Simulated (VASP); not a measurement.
Wanted: the native input for a VASP 6.6.1 run.

- Task: single point
- Functional: PBE
- Dispersion: D3(BJ)
- Potentials or basis: VASP PAW PBE potentials, release 64 (Te, Mo_sv)
- Cutoff: 520 eV
- k mesh: 4 × 8 × 2
- Occupations: fermi-dirac, width 0.05 eV
- Spin: no spin polarisation
- Dipole correction: no
- Further INCAR settings: ALGO = Normal; EDIFF = 1e-06; NBANDS = 64

The structure of Te2Mo lies in POSCAR:

```
Te2Mo
1.0
    6.4541491659      0.0000000000      0.0000000000
    0.0000000000      3.5370368810      0.0000000000
   -0.9653640253      0.0000000000     14.0988225237
Te Mo
8 4
Direct
    0.9437000000      0.7500000000      0.6045000000
    0.0563000000      0.2500000000      0.3955000000
    0.9030000000      0.2500000000      0.8514000000
    0.0970000000      0.7500000000      0.1486000000
    0.4112000000      0.7500000000      0.8955000000
    0.5888000000      0.2500000000      0.1045000000
    0.4432000000      0.2500000000      0.6484000000
    0.5568000000      0.7500000000      0.3516000000
    0.8167000000      0.7500000000      0.9926000000
    0.1833000000      0.2500000000      0.0074000000
    0.6819000000      0.2500000000      0.4934000000
    0.3181000000      0.7500000000      0.5066000000
```

One way to write it, as run:

INCAR

```
ALGO = Normal
EDIFF = 1E-6
ENCUT = 520
GGA = PE
ISIF = 2
ISMEAR = -1
IVDW = 12
LASPH = T
LCHARG = F
LREAL = F
LWAVE = F
NBANDS = 64
NELM = 100
PREC = Accurate
SIGMA = 0.05
```

KPOINTS

```
k-points
0
Gamma
  4 8 2
```

Potentials or basis: VASP PAW PBE potentials, release 64 (Te, Mo_sv).

Launch:

```sh
$ cat potpaw_PBE.64/Te/POTCAR potpaw_PBE.64/Mo_sv/POTCAR > POTCAR
$ mpirun -np 1 vasp_std > vasp.out
```

Results of the run:

```json
{
 "Pressure": "-5.8 GPa",
 "Largest force": "0.694 eV/Å",
 "Band gap on the k mesh": "zero (bands 52 and 53 overlap by 0.11 eV)",
 "Dispersion energy per atom": "-0.499 eV"
}
```

Caveat: the cell stands under tension; spin-orbit coupling is left out, which moves the levels of the heavy elements.

It took 7.8 min on 1 thread of Intel(R) Xeon(R) 6975P-C (Granite Rapids), on a shared host, peak memory 0.67 GiB.
